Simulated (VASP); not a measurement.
# PrScO: single point with PBE

Crystal: PrScO.

```
Pr Sc O
1.0
     3.50433    0.00000    0.00000
    -1.75217    3.03484    0.00000
     0.00000    0.00000    6.66789
Pr Sc O
1 1 1
Direct
  0.00000 0.00000 0.00000
  0.66667 0.33333 0.50000
  0.33333 0.66667 0.50000
```

The cell was generated, and may not be a known phase.

- Program: VASP 6.6.1
- Task: single point
- Functional: PBE
- Potentials or basis: VASP PAW PBE potentials, release 64 (Pr_3, Sc_sv, O), 4f in core
- Cutoff: 600 eV
- k mesh: 6 × 6 × 5
- Occupations: gaussian, width 0.2 eV
- Spin: no spin polarisation

The pressure is 0.4 GPa and the band gap on the k mesh is zero (bands 14 and 15 overlap by 0.27 eV).

Stress tensor (GPa, compression positive):
```
0.50 0.00 0.00
0.00 0.50 0.00
0.00 0.00 0.28
```

Levels at points of the mesh, in eV from the Fermi level:
```csv
k point,band 10,band 11,band 12,band 13,band 14,band 15,band 16,band 17,band 18,band 19
"(0.00, 0.00, 0.00)",-6.08,-6.08,-4.99,-3.24,-0.92,1.75,1.75,1.87,1.99,1.99
"(0.50, 0.00, 0.00)",-6.11,-5.24,-4.93,-1.60,-0.49,0.16,1.05,1.34,1.60,2.83
```

Wall time 52 s on 1 thread of Intel(R) Xeon(R) Platinum 8488C (Sapphire Rapids) (shared host), peak memory 0.22 GiB.

Caveat: spin-orbit coupling is left out, which moves the levels of the heavy elements; the 4f electrons are frozen in the core, so they carry no moment and show no levels; the run has no spin polarisation. With open d or f shells a metallic result of PBE can be an artefact of self-interaction; +U or a hybrid may open a gap.
